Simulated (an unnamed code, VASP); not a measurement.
# Two plane-wave programs on RbBr

```
CELL_PARAMETERS angstrom
0.00000 3.42750 3.42750
3.25612 0.00000 3.42750
3.25612 3.42750 0.00000
ATOMIC_POSITIONS crystal
Rb 0.00000 0.00000 0.00000
Br 0.50000 0.50000 0.50000
```

Alike in both runs: task single point; functional LDA; k mesh 6 × 6 × 6; occupations gaussian, width 0.05 eV; no spin polarisation.

```csv
,VASP,unnamed code
version,VASP 6.6.1,unnamed code
potentials or method,"VASP PAW LDA potentials, release 64 (Rb_sv, Br)","scalar-relativistic, plane waves, PAW"
plane-wave cutoff (eV),500,420
valence electrons in the cell,16,16
```

|  | VASP | unnamed code | unnamed code less VASP |
| --- | --- | --- | --- |
| gap on the k mesh at the Fermi level (eV) | 4.01 | 4.00 | -0.009 |
| pressure (GPa) | -0.3 | -0.4 | -0.06 |
| traceless stress, the component that is largest in VASP (GPa) | 1.37 | 1.34 | -0.027 |

LDA's correlation is that of Perdew and Zunger in VASP and of Perdew and Wang (1992) in the unnamed code. The unnamed code's warnings: stress scf threshold loose.

How long it took:

- unnamed code: 0.99 s of wall time on 1 thread (processor not recorded), started by `dft run input.yaml --threads 1 --pin off --max-ram 1228MiB --backend cpu --events-out ev --progress --plain --runs-dir out`.

Each time is that of a single run on a shared host, so it is rough. A run may also have computed things that aren't shown. The unnamed code was a development build. These times show the scale of the cost.
